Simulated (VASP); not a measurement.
# Na (Fd-3m) in VASP: further runs

The runs below take Na through single point, with PBE.

All numbers are computed with VASP 6.6.1; they aren't measurements. Logs are shortened: lines on timing, memory, paths and dates and some standing lists are left out, and cuts for length are marked.

## (1) The cell of the first run

Symmetry: Fd-3m, No. 227, cubic system. Conventional cell: a = 7.421 Å, b = 7.421 Å, c = 7.421 Å, α = 90.00°, β = 90.00°, γ = 90.00°. Na (site symmetry -43m) has 4 Na at 3.21 Å within 4.2 Å.

This isn't the form of Na at room conditions, which is bcc.

## (2) Single point, PBE (51.09 Å³/atom)

INCAR

```
ALGO = Normal
EDIFF = 1E-6
ENCUT = 520
GGA = PE
ISIF = 2
ISMEAR = -1
LASPH = T
LCHARG = T
LELF = T
LREAL = F
LVHAR = T
LWAVE = F
NBANDS = 14
NELM = 100
PREC = Accurate
SIGMA = 0.03
```

KPOINTS

```
k-points
0
Gamma
  10 10 10
```

POSCAR

```
Na
1.0
    0.0000000000      3.7107174696      3.7107174696
    3.7107174696      0.0000000000      3.7107174696
    3.7107174696      3.7107174696      0.0000000000
Na
2
Direct
    0.0000000000      0.0000000000      0.0000000000
    0.2500000000      0.2500000000      0.2500000000
```

Potentials or basis: VASP PAW PBE potentials, release 64 (Na_pv).

Command:

```
$ cat potpaw_PBE.64/Na_pv/POTCAR > POTCAR
$ mpirun -np 1 vasp_std > vasp.out
```

OUTCAR:

```text
EDIFF = 1E-6
   ENCUT = 520
   GGA = PE
   ISIF = 2
   ISMEAR = -1
   LASPH = T
   LREAL = F
   NELM = 100
   PREC = Accurate

 ion  position               nearest neighbor table
   1  0.000  0.000  0.000-
   2  0.250  0.250  0.250-

  LATTYP: Found a face centered cubic cell.
 ALAT       =     7.4214349392

  Lattice vectors:

 A1 = (   0.0000000000,   3.7107174696,   3.7107174696)
 A2 = (   3.7107174696,   0.0000000000,   3.7107174696)
 A3 = (   3.7107174696,   3.7107174696,   0.0000000000)

Analysis of symmetry for initial positions (statically):
=====================================================================
 Subroutine PRICEL returns:
 Original cell was already a primitive cell.

 Routine SETGRP: Setting up the symmetry group for a
 face centered cubic supercell.

 Subroutine GETGRP returns: Found 48 space group operations
 (whereof 24 operations were pure point group operations)
 out of a pool of 48 trial point group operations.

The static configuration has the point symmetry T_d .
 The point group associated with its full space group is O_h .

Analysis of symmetry for dynamics (positions and initial velocities):
=====================================================================
 Subroutine PRICEL returns:
 Original cell was already a primitive cell.

 Routine SETGRP: Setting up the symmetry group for a
 face centered cubic supercell.

 Subroutine GETGRP returns: Found 48 space group operations
 (whereof 24 operations were pure point group operations)
 out of a pool of 48 trial point group operations.

The dynamic configuration has the point symmetry T_d .
 The point group associated with its full space group is O_h .

 Subroutine INISYM returns: Found 48 space group operations
 (whereof 24 operations are pure point group operations),
 and found     1 'primitive' translations

----------------------------------------------------------------------------------------

                                     Primitive cell

  volume of cell :     102.1889

  direct lattice vectors                    reciprocal lattice vectors
     0.000000000  3.710717470  3.710717470    -0.134744831  0.134744831  0.134744831
     3.710717470  0.000000000  3.710717470     0.134744831 -0.134744831  0.134744831
     3.710717470  3.710717470  0.000000000     0.134744831  0.134744831 -0.134744831

  length of vectors
     5.247746972  5.247746972  5.247746972     0.233384894  0.233384894  0.233384894

  position of ions in fractional coordinates (direct lattice)
     0.000000000  0.000000000  0.000000000
     0.250000000  0.250000000  0.250000000

  ion indices of the primitive-cell ions
   primitive index   ion index
                 1           1
                 2           2

----------------------------------------------------------------------------------------

 KPOINTS: k-points

Automatic generation of k-mesh.
 Grid dimensions read from file:
 generate k-points for:   10   10   10

 Generating k-lattice:

  Cartesian coordinates                     Fractional coordinates (reciprocal lattice)
    -0.013474483  0.013474483  0.013474483     0.100000000  0.000000000  0.000000000
     0.013474483 -0.013474483  0.013474483     0.000000000  0.100000000  0.000000000
     0.013474483  0.013474483 -0.013474483     0.000000000  0.000000000  0.100000000

  Length of vectors
     0.023338489  0.023338489  0.023338489

  Shift w.r.t. Gamma in fractional coordinates (k-lattice)
     0.000000000  0.000000000  0.000000000

 Subroutine IBZKPT returns following result:
 ===========================================

 Found     47 irreducible k-points:

 Following reciprocal coordinates:
            Coordinates               Weight
  0.000000  0.000000  0.000000      1.000000
  0.100000  0.000000  0.000000      8.000000
  0.200000  0.000000  0.000000      8.000000
  0.300000  0.000000  0.000000      8.000000
  0.400000  0.000000  0.000000      8.000000
  0.500000  0.000000  0.000000      4.000000
[... 16 lines left out ...]
  0.300000  0.300000  0.000000      6.000000
  0.400000  0.300000  0.000000     24.000000
 [... further k-points ...]
   k-points           NKPTS =     47   k-points in BZ     NKDIM =     47   number of bands    NBANDS=     14
   number of dos      NEDOS =    301   number of ions     NIONS =      2
   total plane-waves  NPLWV =  64000
   dimension x,y,z NGX =    40 NGY =   40 NGZ =   40
   dimension x,y,z NGXF=    80 NGYF=   80 NGZF=   80
   ions per type =               2
   NGX,Y,Z   is equivalent  to a cutoff of  12.67, 12.67, 12.67 a.u.
   NGXF,Y,Z  is equivalent  to a cutoff of  25.34, 25.34, 25.34 a.u.
 SYSTEM =  unknown system
   PREC   = accura    normal or accurate (medium, high low for compatibility)
   ISTART =      0    job   : 0-new  1-cont  2-samecut
   ICHARG =      2    charge: 1-file 2-atom 10-const
   ISPIN  =      1    spin polarized calculation?
   LNONCOLLINEAR =      F non collinear calculations
   LSORBIT =      F    spin-orbit coupling
   LASPH  =      T    aspherical Exc in radial PAW
   ENCUT  =  520.0 eV  38.22 Ry    6.18 a.u.   9.76  9.76  9.76*2*pi/ulx,y,z
   NELM   =    100;   NELMIN=  2; NELMDL= -5     # of ELM steps
   EDIFF  = 0.1E-05   stopping-criterion for ELM
   LREAL  =      F    real-space projection
   EDIFFG = 0.1E-04   stopping-criterion for IOM
   NSW    =      0    number of steps for IOM
   IBRION =     -1    ionic relax: 0-MD 1-quasi-New 2-CG
   NFREE  =      0    steps in history (QN), initial steepest desc. (CG)
   ISIF   =      2    stress and relaxation
   ISYM   =      2    0-nonsym 1-usesym 2-fastsym
   POTIM  = 0.5000    time-step for ionic-motion
   TEBEG  =    0.0;   TEEND  =   0.0 temperature during run
   PSTRESS=    0.0 pullay stress
   NELECT =      14.0000    total number of electrons
   NUPDOWN=      -1.0000    fix difference up-down
   EMIN   =  10.00;   EMAX   =-10.00  energy-range for DOS
   EFERMI =   0.00;   METHOD = LEGACY
   ISMEAR =    -1;   SIGMA  =   0.03  broadening in eV -4-tet -1-fermi 0-gaus
   EFERMI_NEDOS =   21; number of points for ismear=-14 and -15
   IALGO  =     38    algorithm
   IMIX   =      4    mixing-type and parameters
     AMIX     =   0.40;   BMIX     =  1.00
     AMIX_MAG =   1.60;   BMIX_MAG =  1.00
  volume/ion in A,a.u.               =      51.09       344.80
  Fermi-wavevector in a.u.,A,eV,Ry     =   0.843949  1.594833  9.690752  0.712250
  Thomas-Fermi vector in A             =   1.958899
   LORBIT       =      0    0 simple, 1 ext, 2 COOP (PROOUT), +10 PAW based schemes
   GGA     = PE    functional components
   LHFCALC =     F    Hartree Fock is set to
   AEXX    =    0.0000 exact exchange contribution
   IVDW    =     0    specifies the selected vdW correction
   LEPSILON=     F    determine dielectric tensor
   LRPA    =     F    only Hartree local field effects (RPA)
 non-spin polarized calculation
  energy-cutoff  :      520.00
  volume of cell :      102.19
 maximum number of plane-waves:      2778
   NGX = 19   NGY = 19   NGZ = 19

 number of electron      14.0000019 magnetization

 Free energy of the ion-electron system (eV)
  ---------------------------------------------------
  ext. energy  EPLUGINS =         0.00000000
  ---------------------------------------------------
  free energy    TOTEN  =        -1.94576876 eV

  energy without entropy =       -1.94290969  energy(sigma->0) =       -1.94433923

 E-fermi :  -0.4544     XC(G=0):  -5.6424

 val. band max:       -0.5093241505   @ k =  -0.3000   0.4000   0.1000
 cond. band min:      -0.4296599553   @ k =  -0.3000   0.4000   0.2000
 fundamental gap:      0.0796641952
 Fermi energy:        -0.4543730640

 k-point     1 :       0.0000    0.0000    0.0000
  band No.  band energies     occupation
      1     -25.8891      2.00000
      2     -25.8891      2.00000
      3     -25.8891      2.00000
      4     -25.8482      2.00000
      5     -25.8482      2.00000
      6     -25.8482      2.00000
      7      -3.1301      2.00000
      8       4.3040      0.00000
      9       4.3040      0.00000
     10       4.3040      0.00000
     11       4.6100      0.00000
     12       4.6100      0.00000
     13       4.6100      0.00000
     14       6.4178      0.00000

 k-point     2 :       0.1000    0.0000    0.0000
  band No.  band energies     occupation
      1     -25.8896      2.00000
      2     -25.8896      2.00000
      3     -25.8890      2.00000
      4     -25.8484      2.00000
      5     -25.8478      2.00000
      6     -25.8477      2.00000
      7      -3.0469      2.00000
      8       3.2766      0.00000
      9       4.0134      0.00000
     10       4.0134      0.00000
     11       4.9473      0.00000
     12       5.0067      0.00000
     13       5.0067      0.00000
     14       6.2859      0.00000

 k-point     3 :       0.2000    0.0000    0.0000
  band No.  band energies     occupation
      1     -25.8907      2.00000
      2     -25.8907      2.00000
      3     -25.8887      2.00000
      4     -25.8490      2.00000
      5     -25.8467      2.00000
      6     -25.8466      2.00000
      7      -2.7985      2.00000
      8       2.0328      0.00000
      9       3.7398      0.00000
     10       3.7398      0.00000
     11       4.8643      0.00000
     12       5.2363      0.00000
     13       5.2363      0.00000
     14       6.0631      0.00000

 k-point     4 :       0.3000    0.0000    0.0000
  band No.  band energies     occupation
      1     -25.8920      2.00000
      2     -25.8920      2.00000
      3     -25.8884      2.00000
      4     -25.8496      2.00000
      5     -25.8454      2.00000
      6     -25.8454      2.00000
      7      -2.3882      2.00000
      8       0.8786      0.00000
      9       3.5911      0.00000
     10       3.5911      0.00000
     11       4.7740      0.00000
     12       4.7968      0.00000
     13       4.7968      0.00000
     14       5.9854      0.00000

 k-point     5 :       0.4000    0.0000    0.0000
  band No.  band energies     occupation
      1     -25.8931      2.00000
      2     -25.8930      2.00000
      3     -25.8881      2.00000
      4     -25.8502      2.00000
      5     -25.8444      2.00000
      6     -25.8444      2.00000
      7      -1.8275      2.00000
      8      -0.1355      0.00005
      9       3.5509      0.00000
     10       3.5509      0.00000
     11       4.4163      0.00000
[... 276 lines left out ...]
 k-point    22 :      -0.2000    0.2000    0.0000
  band No.  band energies     occupation
      1     -25.8951      2.00000
      2     -25.8921      2.00000
      3     -25.8851      2.00000
      4     -25.8527      2.00000
      5     -25.8453      2.00000
      6     -25.8426      2.00000
      7      -2.2509      2.00000
      8       1.4866      0.00000
      9       1.5528      0.00000
     10       3.6966      0.00000
     11       4.5141      0.00000
     12       5.4200      0.00000
     13       5.4546      0.00000
     14       5.9561      0.00000

 k-point    23 :       0.3000    0.3000    0.0000
  band No.  band energies     occupation
      1     -25.8951      2.00000
      2     -25.8951      2.00000
      3     -25.8810      2.00000
      4     -25.8570      2.00000
      5     -25.8424      2.00000
      6     -25.8424      2.00000
      7      -2.1391      2.00000
      8       2.0033      0.00000
      9       2.4058      0.00000
     10       2.4058      0.00000
     11       3.0593      0.00000
     12       3.1744      0.00000
     13       7.7112      0.00000
     14       7.7143      0.00000

 k-point    24 :       0.4000    0.3000    0.0000
  band No.  band energies     occupation
      1     -25.8964      2.00000
      2     -25.8961      2.00000
      3     -25.8785      2.00000
      4     -25.8596      2.00000
      5     -25.8415      2.00000
      6     -25.8412      2.00000
      7      -1.7319      2.00000
      8       1.2977      0.00000
      9       1.6487      0.00000
     10       2.2827      0.00000
     11       2.9604      0.00000
     12       3.6941      0.00000
     13       7.2985      0.00000
     14       7.8654      0.00000

 [... further k-points ...]
[... 5 lines left out ...]
  --------------------------------------------------------------------------------------
  -------------------------------------------------------------------------------------
  Total        0.1285627      0.1285627      0.1285627      0.0000000      0.0000000      0.0000000
  in kB        2.0156809      2.0156809      2.0156809      0.0000000      0.0000000      0.0000000
  external PRESSURE =       2.0156809 kB  Pullay stress =       0.0000000 kB

 VOLUME and BASIS-vectors are now :
 -----------------------------------------------------------------------------
  energy-cutoff  :      520.00
  volume of cell :      102.19
      direct lattice vectors                 reciprocal lattice vectors
     0.000000000  3.710717470  3.710717470    -0.134744831  0.134744831  0.134744831
     3.710717470  0.000000000  3.710717470     0.134744831 -0.134744831  0.134744831
     3.710717470  3.710717470  0.000000000     0.134744831  0.134744831 -0.134744831

 POSITION                                       TOTAL-FORCE (eV/Angst)
 -----------------------------------------------------------------------------------
      0.00000      0.00000      0.00000         0.000000      0.000000      0.000000
      1.85536      1.85536      1.85536        -0.000000     -0.000000     -0.000000
 -----------------------------------------------------------------------------------
    total drift:                               -0.000000     -0.000000      0.000000

  FREE ENERGIE OF THE ION-ELECTRON SYSTEM (eV)
  ---------------------------------------------------
  free  energy   TOTEN  =        -1.9457687561 eV

  energy  without entropy=       -1.9429096950  energy(sigma->0) =       -1.94433923
```

Wall time 27 s (1 thread of AMD EPYC 9R45 (Zen 5), shared host); peak memory 0.21 GiB.

Results:

- Free energy: -1.9458 eV
- Pressure: 0.2 GPa
- Band gap on the k mesh: zero (bands 7 and 8 overlap by 0.74 eV)

## (3) Single point, PBE (55.41 Å³/atom)

This run uses another cell than the first one, of 55.41 Å³/atom.

INCAR

```
PREC = Accurate
ENCUT = 520
EDIFF = 1E-6
ISMEAR = -1
SIGMA = 0.03
LREAL = F
LASPH = T
NELM = 100
ALGO = Normal
ISIF = 2
LWAVE = F
LCHARG = T
GGA = PE
LELF = T
LVHAR = T
NBANDS = 14
```

KPOINTS

```
Automatic mesh
0
Gamma
  10 10 10
```

POSCAR

```
Na
1.0
    0.0000000000      3.8124575158      3.8124575158
    3.8124575158      0.0000000000      3.8124575158
    3.8124575158      3.8124575158      0.0000000000
Na
2
Direct
    0.0000000000      0.0000000000      0.0000000000
    0.2500000000      0.2500000000      0.2500000000
```

Potentials or basis: VASP PAW PBE potentials, release 64 (Na_pv).

Command:

```
$ cat potpaw_PBE.64/Na_pv/POTCAR > POTCAR
$ mpirun -np 1 vasp_std > vasp.out
```

Wall time 52 s (1 thread of Intel Xeon 8481C, shared host); peak memory 0.25 GiB.

It converged, with:

| Quantity | Value |
| --- | --- |
| Free energy | -1.9497 eV |
| Pressure | -0.1 GPa |
| Band gap on the k mesh | zero (bands 7 and 8 overlap by 0.63 eV) |

Levels at points of the mesh, in eV from the Fermi level:
| k point | band 3 | band 4 | band 5 | band 6 | band 7 | band 8 | band 9 | band 10 | band 11 | band 12 |
| --- | --- | --- | --- | --- | --- | --- | --- | --- | --- | --- |
| (0.00, 0.00, 0.00) | -25.41 | -25.38 | -25.38 | -25.38 | -2.51 | 4.53 | 4.53 | 4.53 | 4.86 | 4.86 |
| (0.50, 0.00, 0.00) | -25.41 | -25.38 | -25.38 | -25.38 | -0.82 | -0.28 | 3.80 | 3.80 | 4.58 | 4.58 |
| (0.50, 0.50, 0.00) | -25.40 | -25.40 | -25.38 | -25.38 | 0.04 | 0.04 | 2.37 | 2.37 | 3.00 | 3.00 |

The gap in the log of VASP goes by the Fermi energy; the results here count the filled bands.